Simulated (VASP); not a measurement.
# Au (Fm-3m) in VASP: single point with r2SCAN+rVV10

Aim: the single point of Au with r2SCAN+rVV10.

Program: VASP 6.6.1. These are calculated values, not measurements. Logs are shortened: lines on timing, memory, paths and dates and some standing lists are left out, and cuts for length are marked.

## 1. The cell of the first run

The structure is cubic, space group Fm-3m (No. 225). Conventional cell: a = 4.070 Å, b = 4.070 Å, c = 4.070 Å, α = 90.00°, β = 90.00°, γ = 90.00°. Au (site symmetry m-3m) has 12 Au at 2.88 Å within 3.8 Å.

## 2. Single point, r2SCAN+rVV10

POSCAR

```
Au
1.0
    0.0000000000      2.0350000000      2.0350000000
    2.0350000000      0.0000000000      2.0350000000
    2.0350000000      2.0350000000      0.0000000000
Au
1
Direct
    0.0000000000      0.0000000000      0.0000000000
```

INCAR.step1

```
SYSTEM = Au
PREC = Accurate ; ENCUT = 550
ISMEAR = 0 ; SIGMA = 0.1
LREAL = .FALSE. ; LASPH = .TRUE.
NELM = 120 ; NBANDS = 12
GGA = PE ; ALGO = Normal
EDIFF = 1E-5 ; LWAVE = .TRUE.
LCHARG = .FALSE. ; GGA_COMPAT = .FALSE.
```

INCAR.step2

```
SYSTEM = Au
PREC = Accurate ; ENCUT = 550
EDIFF = 1E-6 ; ISMEAR = 0
SIGMA = 0.1 ; LREAL = .FALSE.
LASPH = .TRUE. ; NELM = 120
ALGO = Normal ; ISIF = 2
LWAVE = .FALSE. ; LCHARG = .TRUE.
METAGGA = R2SCAN ; LMIXTAU = .TRUE.
LUSE_VDW = .TRUE. ; IVDW_NL = 2
BPARAM = 11.95 ; CPARAM = 0.0093
LELF = .TRUE. ; LVHAR = .TRUE.
NBANDS = 12 ; ISTART = 1
GGA_COMPAT = .FALSE.
```

KPOINTS

```
regular mesh
0
G
  8 8 8
  0 0 0
```

Potentials or basis: VASP PAW PBE potentials, release 64 (Au).

On the command line:

```console
> cat potpaw_PBE.64/Au/POTCAR > POTCAR
> cp INCAR.step1 INCAR
> mpirun -np 1 vasp_std > vasp.out
> cp INCAR.step2 INCAR
> mpirun -np 1 vasp_std > vasp.out
```

OUTCAR:

```text
SYSTEM = Au
   PREC = Accurate
   ENCUT = 550
   EDIFF = 1E-6
   ISMEAR = 0
   LREAL = .FALSE.
   LASPH = .TRUE.
   NELM = 120
   ISIF = 2
   METAGGA = R2SCAN
   IVDW_NL = 2
   BPARAM = 11.95
   ISTART = 1

 ion  position               nearest neighbor table
   1  0.000  0.000  0.000-

  LATTYP: Found a face centered cubic cell.
 ALAT       =     4.0700000000

  Lattice vectors:

 A1 = (   0.0000000000,   2.0350000000,   2.0350000000)
 A2 = (   2.0350000000,   0.0000000000,   2.0350000000)
 A3 = (   2.0350000000,   2.0350000000,   0.0000000000)

Analysis of symmetry for initial positions (statically):
=====================================================================
 Subroutine PRICEL returns:
 Original cell was already a primitive cell.

 Routine SETGRP: Setting up the symmetry group for a
 face centered cubic supercell.

 Subroutine GETGRP returns: Found 48 space group operations
 (whereof 48 operations were pure point group operations)
 out of a pool of 48 trial point group operations.

The static configuration has the point symmetry O_h .

Analysis of symmetry for dynamics (positions and initial velocities):
=====================================================================
 Subroutine PRICEL returns:
 Original cell was already a primitive cell.

 Routine SETGRP: Setting up the symmetry group for a
 face centered cubic supercell.

 Subroutine GETGRP returns: Found 48 space group operations
 (whereof 48 operations were pure point group operations)
 out of a pool of 48 trial point group operations.

The dynamic configuration has the point symmetry O_h .

 Subroutine INISYM returns: Found 48 space group operations
 (whereof 48 operations are pure point group operations),
 and found     1 'primitive' translations

----------------------------------------------------------------------------------------

                                     Primitive cell

  volume of cell :      16.8548

  direct lattice vectors                    reciprocal lattice vectors
     0.000000000  2.035000000  2.035000000    -0.245700246  0.245700246  0.245700246
     2.035000000  0.000000000  2.035000000     0.245700246 -0.245700246  0.245700246
     2.035000000  2.035000000  0.000000000     0.245700246  0.245700246 -0.245700246

  length of vectors
     2.877924599  2.877924599  2.877924599     0.425565309  0.425565309  0.425565309

  position of ions in fractional coordinates (direct lattice)
     0.000000000  0.000000000  0.000000000

  ion indices of the primitive-cell ions
   primitive index   ion index
                 1           1

----------------------------------------------------------------------------------------

 KPOINTS: regular mesh

Automatic generation of k-mesh.
 Grid dimensions read from file:
 generate k-points for:    8    8    8

 Generating k-lattice:

  Cartesian coordinates                     Fractional coordinates (reciprocal lattice)
    -0.030712531  0.030712531  0.030712531     0.125000000  0.000000000  0.000000000
     0.030712531 -0.030712531  0.030712531     0.000000000  0.125000000  0.000000000
     0.030712531  0.030712531 -0.030712531     0.000000000  0.000000000  0.125000000

  Length of vectors
     0.053195664  0.053195664  0.053195664

  Shift w.r.t. Gamma in fractional coordinates (k-lattice)
     0.000000000  0.000000000  0.000000000

 Subroutine IBZKPT returns following result:
 ===========================================

 Found     29 irreducible k-points:

 Following reciprocal coordinates:
            Coordinates               Weight
  0.000000  0.000000  0.000000      1.000000
  0.125000  0.000000  0.000000      8.000000
  0.250000  0.000000  0.000000      8.000000
  0.375000  0.000000  0.000000      8.000000
  0.500000  0.000000  0.000000      4.000000
  0.125000  0.125000  0.000000      6.000000
[... 16 lines left out ...]
  0.500000  0.250000  0.125000     48.000000
 -0.375000  0.250000  0.125000     24.000000
 [... further k-points ...]
   k-points           NKPTS =     29   k-points in BZ     NKDIM =     29   number of bands    NBANDS=     12
   number of dos      NEDOS =    301   number of ions     NIONS =      1
   total plane-waves  NPLWV =  13824
   dimension x,y,z NGX =    24 NGY =   24 NGZ =   24
   dimension x,y,z NGXF=    48 NGYF=   48 NGZF=   48
   ions per type =               1
   NGX,Y,Z   is equivalent  to a cutoff of  13.86, 13.86, 13.86 a.u.
   NGXF,Y,Z  is equivalent  to a cutoff of  27.73, 27.73, 27.73 a.u.
 SYSTEM =  Au
   PREC   = accura    normal or accurate (medium, high low for compatibility)
   ISTART =      1    job   : 0-new  1-cont  2-samecut
   ICHARG =      0    charge: 1-file 2-atom 10-const
   ISPIN  =      1    spin polarized calculation?
   LNONCOLLINEAR =      F non collinear calculations
   LSORBIT =      F    spin-orbit coupling
   LASPH  =      T    aspherical Exc in radial PAW
   ENCUT  =  550.0 eV  40.42 Ry    6.36 a.u.   5.50  5.50  5.50*2*pi/ulx,y,z
   NELM   =    120;   NELMIN=  2; NELMDL=  0     # of ELM steps
   EDIFF  = 0.1E-05   stopping-criterion for ELM
   LREAL  =      F    real-space projection
   EDIFFG = 0.1E-04   stopping-criterion for IOM
   NSW    =      0    number of steps for IOM
   IBRION =     -1    ionic relax: 0-MD 1-quasi-New 2-CG
   NFREE  =      0    steps in history (QN), initial steepest desc. (CG)
   ISIF   =      2    stress and relaxation
   ISYM   =      2    0-nonsym 1-usesym 2-fastsym
   POTIM  = 0.5000    time-step for ionic-motion
   TEBEG  =    0.0;   TEEND  =   0.0 temperature during run
   PSTRESS=    0.0 pullay stress
   NELECT =      11.0000    total number of electrons
   NUPDOWN=      -1.0000    fix difference up-down
   EMIN   =  10.00;   EMAX   =-10.00  energy-range for DOS
   EFERMI =   0.00;   METHOD = LEGACY
   ISMEAR =     0;   SIGMA  =   0.10  broadening in eV -4-tet -1-fermi 0-gaus
   EFERMI_NEDOS =   21; number of points for ismear=-14 and -15
   IALGO  =     38    algorithm
   IMIX   =      4    mixing-type and parameters
     AMIX     =   0.40;   BMIX     =  1.00
     AMIX_MAG =   1.60;   BMIX_MAG =  1.00
  volume/ion in A,a.u.               =      16.85       113.74
  Fermi-wavevector in a.u.,A,eV,Ry     =   1.420032  2.683470 27.436005  2.016489
  Thomas-Fermi vector in A             =   2.540990
   LORBIT       =      0    0 simple, 1 ext, 2 COOP (PROOUT), +10 PAW based schemes
   METAGGA = R2SCAN    functional components
   LHFCALC =     F    Hartree Fock is set to
   AEXX    =    0.0000 exact exchange contribution
   IVDW_NL    =     2    kernel type
   BPARAM     =11.9500
   IVDW    =     0    specifies the selected vdW correction
   LEPSILON=     F    determine dielectric tensor
   LRPA    =     F    only Hartree local field effects (RPA)
 non-spin polarized calculation
 Gauss-broadening in eV      SIGMA  =   0.10
  energy-cutoff  :      550.00
  volume of cell :       16.85
 maximum number of plane-waves:       531
 NGX is ok and might be reduce to    24

 number of electron      10.9999999 magnetization

 Free energy of the ion-electron system (eV)
  ---------------------------------------------------
  ext. energy  EPLUGINS =         0.00000000
  ---------------------------------------------------
  free energy    TOTEN  =       -50.33770847 eV

  energy without entropy =      -50.33464355  energy(sigma->0) =      -50.33617601

 E-fermi :   9.4275     XC(G=0): -13.7347

 val. band max:        9.3530402355   @ k =   0.5000   0.2500   0.1250
 cond. band min:       9.6462155937   @ k =   0.5000   0.3750   0.1250
 fundamental gap:      0.2931753582
 Fermi energy:         9.4274709256

 k-point     1 :       0.0000    0.0000    0.0000
  band No.  band energies     occupation
      1      -0.7365      2.00000
      2       4.4996      2.00000
      3       4.4996      2.00000
      4       4.4996      2.00000
      5       6.0687      2.00000
      6       6.0687      2.00000
      7      24.7885      0.00000
      8      28.9460      0.00000
      9      28.9460      0.00000
     10      28.9460      0.00000
     11      34.2505      0.00000
     12      38.8529      0.00000

 k-point     2 :       0.1250    0.0000    0.0000
  band No.  band energies     occupation
      1      -0.1801      2.00000
      2       4.3438      2.00000
      3       4.6722      2.00000
      4       4.6722      2.00000
      5       6.0088      2.00000
      6       6.0088      2.00000
      7      25.2521      0.00000
      8      26.3191      0.00000
      9      29.5833      0.00000
     10      29.5833      0.00000
     11      34.1275      0.00000
     12      36.4542      0.00000

 k-point     3 :       0.2500    0.0000    0.0000
  band No.  band energies     occupation
      1       1.1218      2.00000
      2       4.4004      2.00000
      3       4.7878      2.00000
      4       4.7878      2.00000
      5       6.2508      2.00000
      6       6.2508      2.00000
      7      21.2806      0.00000
      8      25.9277      0.00000
      9      30.4288      0.00000
     10      30.4288      0.00000
     11      32.3779      0.00000
     12      33.6641      0.00000

 k-point     4 :       0.3750    0.0000    0.0000
  band No.  band energies     occupation
      1       1.7733      2.00000
      2       4.5721      2.00000
      3       4.5721      2.00000
      4       6.2365      2.00000
      5       6.9657      2.00000
      6       6.9657      2.00000
      7      16.1362      0.00000
      8      24.8043      0.00000
      9      28.5689      0.00000
     10      28.5689      0.00000
     11      34.6621      0.00000
     12      34.6621      0.00000

 k-point     5 :       0.5000    0.0000    0.0000
  band No.  band energies     occupation
      1       1.7931      2.00000
      2       4.4510      2.00000
      3       4.4510      2.00000
      4       7.3449      2.00000
      5       7.3449      2.00000
      6       8.6152      2.00000
      7      12.7429      0.00000
      8      24.2672      0.00000
      9      27.5043      0.00000
     10      27.5043      0.00000
     11      35.5832      0.00000
     12      35.5832      0.00000
[... 228 lines left out ...]
      1       2.0504      2.00000
      2       2.3420      2.00000
      3       7.2838      2.00000
      4       7.6928      2.00000
      5       7.6928      2.00000
      6      10.6321      0.00000
      7      15.6062      0.00000
      8      20.0398      0.00000
      9      20.0398      0.00000
     10      27.6710      0.00000
     11      30.2388      0.00000
     12      38.3620      0.00000

 k-point    22 :       0.3750    0.2500    0.1250
  band No.  band energies     occupation
      1       2.2837      2.00000
      2       3.5481      2.00000
      3       4.5393      2.00000
      4       5.7950      2.00000
      5       5.8874      2.00000
      6       7.4555      2.00000
      7      21.4382      0.00000
      8      23.2140      0.00000
      9      26.5673      0.00000
     10      29.4170      0.00000
     11      31.4500      0.00000
     12      34.7931      0.00000

 k-point    23 :       0.5000    0.2500    0.1250
  band No.  band energies     occupation
      1       2.8734      2.00000
      2       4.0062      2.00000
      3       4.2333      2.00000
      4       5.5872      2.00000
      5       6.8348      2.00000
      6       9.3530      1.70748
      7      16.9109      0.00000
      8      22.0554      0.00000
      9      24.5842      0.00000
     10      28.9629      0.00000
     11      33.0672      0.00000
     12      36.9126      0.00000

 k-point    24 :      -0.3750    0.2500    0.1250
  band No.  band energies     occupation
      1       2.8517      2.00000
      2       3.8080      2.00000
      3       5.0013      2.00000
      4       5.3650      2.00000
      5       7.2034      2.00000
      6      12.3259      0.00000
      7      12.7482      0.00000
      8      22.3084      0.00000
      9      23.3329      0.00000
     10      28.0988      0.00000
     11      34.5201      0.00000
     12      37.6866      0.00000

 [... further k-points ...]

------------------------ aborting loop because EDIFF is reached ----------------------------------------

  FORCE on cell =-STRESS in cart. coord.  units (eV):
  Direction    XX          YY          ZZ          XY          YZ          ZX
  --------------------------------------------------------------------------------------
  -------------------------------------------------------------------------------------
  Total        0.6643861      0.6643861      0.6643861      0.0000000      0.0000000      0.0000000
  in kB       63.1550251     63.1550251     63.1550251      0.0000000      0.0000000      0.0000000
  external PRESSURE =      63.1550251 kB  Pullay stress =       0.0000000 kB

 VOLUME and BASIS-vectors are now :
 -----------------------------------------------------------------------------
  energy-cutoff  :      550.00
  volume of cell :       16.85
      direct lattice vectors                 reciprocal lattice vectors
     0.000000000  2.035000000  2.035000000    -0.245700246  0.245700246  0.245700246
     2.035000000  0.000000000  2.035000000     0.245700246 -0.245700246  0.245700246
     2.035000000  2.035000000  0.000000000     0.245700246  0.245700246 -0.245700246

 POSITION                                       TOTAL-FORCE (eV/Angst)
 -----------------------------------------------------------------------------------
      0.00000      0.00000      0.00000        -0.000000     -0.000000      0.000000
 -----------------------------------------------------------------------------------
    total drift:                               -0.000000      0.000000     -0.000000

  FREE ENERGIE OF THE ION-ELECTRON SYSTEM (eV)
  ---------------------------------------------------
  free  energy   TOTEN  =       -50.3377084741 eV

  energy  without entropy=      -50.3346435462  energy(sigma->0) =      -50.33617601
```

It took 45 s on 1 thread of Intel Xeon 8481C, shared host; peak memory 0.21 GiB.

What came out:

| Quantity | Value |
| --- | --- |
| Free energy | -50.3377 eV |
| Pressure | 6.3 GPa |
| Band gap on the k mesh | zero (an odd number of electrons rules out a gap without spin polarisation) |

Levels at points of the mesh, in eV from the Fermi level:
```tsv
k point	band 3	band 4	band 5	band 6	band 7	band 8	band 9	band 10
(0.00, 0.00, 0.00)	-4.93	-4.93	-3.36	-3.36	15.36	19.52	19.52	19.52
(0.50, 0.00, 0.00)	-4.98	-2.08	-2.08	-0.81	3.32	14.84	18.08	18.08
(0.50, 0.50, 0.00)	-2.14	-1.73	-1.73	1.20	6.18	10.61	10.61	18.24
```

Caveat: the cell stands under pressure; the PAW data sets were made with another functional, which shifts forces and pressure a little; spin-orbit coupling is left out, which moves the levels of the heavy elements.

The gap in the log of VASP goes by the Fermi energy; the results here count the filled bands.